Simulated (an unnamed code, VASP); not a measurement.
# P2C2O in VASP and in the unnamed code

```
P C O
1.0
     2.92151    0.00000    0.00000
     0.08001    4.85196    0.00000
     1.34162    0.69803    7.34051
P C O
4 4 2
Direct
  0.88516 0.35173 0.62694
  0.31945 0.82945 0.77100
  0.55820 0.22555 0.27625
  0.15211 0.70961 0.20193
  0.01085 0.37760 0.37125
  0.60003 0.87596 0.27887
  0.36228 0.17222 0.68407
  0.85096 0.67147 0.70838
  0.19239 0.85724 0.98756
  0.56857 0.42917 0.09376
```

Change from the starting cell: the structure that the rattled cell fell into.

Alike in both runs: task relaxation of cell and atoms; functional PBE; dispersion D3(BJ); k mesh 10 × 6 × 4; occupations gaussian, width 0.02 eV; no spin polarisation.

```csv
,VASP,unnamed code
version,VASP 6.6.1,unnamed code
potentials or method,"VASP PAW PBE potentials, release 64 (P, C, O)","scalar-relativistic, plane waves, PAW"
plane-wave cutoff (eV),600,420
valence electrons in the cell,48,48
```

|  | VASP | unnamed code | unnamed code less VASP |
| --- | --- | --- | --- |
| gap on the k mesh at the Fermi level, each at its own relaxed structure (eV) | 1.06 | 1.07 | +0.005 |
| relaxed volume (Å³/atom) | 10.37 | 10.41 | +0.043 |
| relaxed length of the cell vector where the two differ most in proportion (Å) | 7.484 | 7.497 | +0.0136 |

Time and hardware:

- unnamed code: 9.3 min of wall time on 1 thread of an Arm Neoverse N1, started by `dft run input.yaml --threads 1 --pin off --max-ram 2560MiB --backend cpu --events-out ev --progress --plain --runs-dir out`.

Each run was timed once on a shared host, so it is rough. The unnamed code's time covers its whole relaxation, of 6 steps. The unnamed code was a development build. These times show the scale of the cost.
